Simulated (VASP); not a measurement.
TaHO2: single point with PBE

The system is TaHO2.

```
CELL_PARAMETERS angstrom
1.47180 -2.54923 0.00000
-4.41539 -2.54923 0.00000
0.00000 0.00000 -5.60141
ATOMIC_POSITIONS crystal
Ta 0.50000 0.83333 0.00000
Ta 0.00000 0.33333 0.00000
H 0.00000 0.66667 0.50000
H 0.50000 0.16667 0.50000
O 0.00000 0.00000 0.77997
O 0.50000 0.50000 0.77997
O 0.00000 0.00000 0.22003
O 0.50000 0.50000 0.22003
```

* Program: VASP 6.6.1
* Task: single point
* Functional: PBE
* Potentials or basis: VASP PAW PBE potentials, release 64 (Ta_pv, H, O)
* Cutoff: 520 eV
* k mesh: 8 × 4 × 4
* Occupations: gaussian, width 0.2 eV
* Spin: no spin polarisation

The pressure is 0.7 GPa and the largest force is 0.103 eV/Å. The band gap on the k mesh is zero (bands 24 and 25 overlap by 0.70 eV).

Forces in eV/Å, atoms in the order of the input:
```
Ta   0.063  0.036  0.000
Ta   0.063  0.036  0.000
H   -0.001 -0.001  0.000
H   -0.001 -0.001  0.000
O   -0.031 -0.018  0.097
O   -0.031 -0.018  0.097
O   -0.031 -0.018 -0.097
O   -0.031 -0.018 -0.097
```

Stress tensor (GPa, compression positive):
```
 0.71 -0.03  0.00
-0.03  0.74  0.00
 0.00  0.00  0.80
```

Levels at points of the mesh, in eV from the Fermi level:
```
           k point  band 22  band 23  band 24  band 25  band 26  band 27
(0.00, 0.00, 0.00)    -2.72    -1.63    -0.74     0.58     1.96     3.26
(0.50, 0.00, 0.00)    -2.81    -0.68    -0.68     0.37     0.37     3.59
(0.00, 0.50, 0.00)    -2.60    -0.79    -0.79     0.19     0.19     3.95
(0.50, 0.50, 0.00)    -2.82    -0.74    -0.74     0.58     0.58     4.50
(0.00, 0.00, 0.50)    -3.58    -0.07     0.60     0.66     1.50     3.22
(0.50, 0.00, 0.50)    -3.32    -0.44    -0.44     0.14     0.14     3.66
(0.00, 0.50, 0.50)    -3.57    -0.04    -0.04     0.20     0.20     3.99
(0.50, 0.50, 0.50)    -3.58    -0.07    -0.07     0.60     0.60     4.41
```

Run time: 49 s on 1 thread of Intel(R) Xeon(R) 6975P-C (Granite Rapids), with other jobs on the host, peak memory 0.26 GiB.

Caveat: spin-orbit coupling is left out, which moves the levels of the heavy elements.
